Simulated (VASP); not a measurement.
A run of VASP 6.6.1:

The input INCAR:

```
  PREC = Accurate
  ENCUT = 1130
  EDIFF = 1E-7
  ISMEAR = -1
  SIGMA = 0.03
  LREAL = False
  LASPH = True
  NELM = 120
  ALGO = Normal
  ISIF = 3
  LWAVE = False
  LCHARG = False
  GGA = PS
  IBRION = 2
  NSW = 100
  EDIFFG = -0.01
  GGA_COMPAT = False
  NELMIN = 4
```

KPOINTS

```
Automatic mesh
0
Gamma
  10 10 10
```

File POSCAR:

```
NaH
1.0
    0.0000000000      1.9855990000      1.9855990000
    1.9855990000      0.0000000000      1.9855990000
    1.9855990000      1.9855990000      0.0000000000
Na H
1 1
Direct
    0.0000000000      0.0000000000      0.0000000000
    0.5000000000      0.5000000000      0.5000000000
```

Potentials or basis: VASP PAW PBE potentials, release 64 (Na_sv, H).

Command:

```sh
$ cat potpaw_PBE.64/Na_sv/POTCAR potpaw_PBE.64/H/POTCAR > POTCAR
$ mpirun -np 1 vasp_std > vasp.out
```

Hardware: 1 thread of Intel(R) Xeon(R) Platinum 8488C (Sapphire Rapids), on a shared host.

Problem. Estimate the wall time of this run.

Solution. Run time: 69 s on 1 thread of Intel(R) Xeon(R) Platinum 8488C (Sapphire Rapids), on a shared host, peak memory 0.18 GiB. Counts: scf iterations 65, k points 47, ion steps 6.
